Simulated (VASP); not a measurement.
LiH: relaxation of cell and atoms with PBE

Crystal: LiH.

```
CELL_PARAMETERS angstrom
1.40207 0.80949 9.51788
-1.40207 0.80949 9.51788
0.00000 -1.61898 9.51788
ATOMIC_POSITIONS crystal
Li 0.00000 0.00000 0.00000
Li 0.50000 0.50000 0.50000
Li 0.91425 0.91425 0.91425
Li 0.08575 0.08575 0.08575
H 0.79284 0.79284 0.79284
H 0.20716 0.20716 0.20716
H 0.62383 0.62383 0.62383
H 0.37617 0.37617 0.37617
```

The cell was generated, and may not be a known phase.

| Quantity | Value |
| --- | --- |
| Program | VASP 6.6.1 |
| Task | relaxation of cell and atoms |
| Functional | PBE |
| Potentials or basis | VASP PAW PBE potentials, release 64 (Li_sv, H) |
| Cutoff | 600 eV |
| k mesh | 12 × 12 × 12 |
| Occupations | gaussian, width 0.02 eV |
| Spin | no spin polarisation |
| Dipole correction | no |
| Further INCAR settings | ALGO = Normal; EDIFF = 1e-06; IBRION = 2; EDIFFG = -0.01; NSW = 100; ISIF = 3 |

* Pressure after relaxing: -0.1 GPa
* Band gap on the k mesh: 3.62 eV (least direct gap 3.70 eV)

Final structure:
```
Li H
1.0
     1.40207    0.80949    9.51788
    -1.40207    0.80949    9.51788
     0.00000   -1.61898    9.51788
Li H
4 4
Direct
  0.00000 0.00000 0.00000
  0.50000 0.50000 0.50000
  0.91425 0.91425 0.91425
  0.08575 0.08575 0.08575
  0.79284 0.79284 0.79284
  0.20716 0.20716 0.20716
  0.62383 0.62383 0.62383
  0.37617 0.37617 0.37617
```

Levels at points of the mesh, in eV from the valence-band top:
```csv
k point,band 6,band 7,band 8,band 9,band 10,band 11
"(0.00, 0.00, 0.00)",-4.37,-4.35,-2.83,4.71,9.04,9.07
"(0.50, 0.00, 0.00)",-2.18,-0.56,-0.55,3.62,4.51,5.22
"(0.50, 0.50, 0.00)",-1.55,-1.51,0.00,3.70,4.62,4.92
"(0.50, 0.50, 0.50)",-4.99,-3.39,-3.38,5.89,6.07,13.06
```

Run time: 16 min on 1 thread of Intel(R) Xeon(R) 6975P-C (Granite Rapids) (shared host), peak memory 0.93 GiB.

Caveat: the cutoff is under 1.25 times the usual one of these potentials, so pressure, stress and relaxed cells hold a basis-set (Pulay) error. A k mesh can miss the band edges.
